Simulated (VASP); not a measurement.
## Si4Sn: single point with PBE

Si4Sn:

```
CELL_PARAMETERS angstrom
2.63892 1.52358 4.68134
-2.63892 1.52358 4.68134
0.00000 -3.04716 4.68134
ATOMIC_POSITIONS crystal
Si 0.50000 0.50000 0.00000
Si 0.00000 0.50000 0.50000
Si 0.50000 0.00000 0.50000
Si 0.00000 0.00000 0.00000
Sn 0.50000 0.50000 0.50000
```

The cell was generated, and may not be a known phase.

* Program: VASP 6.6.1
* Task: single point
* Functional: PBE
* Potentials or basis: VASP PAW PBE potentials, release 64 (Si, Sn_d)
* Cutoff: 500 eV
* k mesh: 4 × 4 × 4
* Occupations: gaussian, width 0.2 eV
* Spin: no spin polarisation

```
Pressure               : 0.1 GPa
Band gap on the k mesh : zero (bands 15 and 16 overlap by 2.36 eV)
```

Stress tensor (GPa, compression positive):
```
0.04 0.00 0.00
0.00 0.04 0.00
0.00 0.00 0.16
```

Levels at points of the mesh, in eV from the Fermi level:
```
           k point  band 13  band 14  band 15  band 16  band 17  band 18
(0.00, 0.00, 0.00)    -3.95    -3.70    -1.05    -1.05     1.29     2.49
(0.50, 0.00, 0.00)    -0.88    -0.56    -0.20    -0.11     0.04     1.32
(0.50, 0.50, 0.00)    -0.51    -0.18    -0.12     0.63     1.18     1.70
(0.50, 0.50, 0.50)    -4.81     0.34     1.32     1.45     1.45     1.64
```

It took 35 s on 1 thread of Intel(R) Xeon(R) Processor (Emerald Rapids), on a shared host, peak memory 0.25 GiB.

Caveat: the k points lie up to 0.36 Å⁻¹ apart, too coarse for converged energies and pressures of a metal; spin-orbit coupling is left out, which moves the levels of the heavy elements.
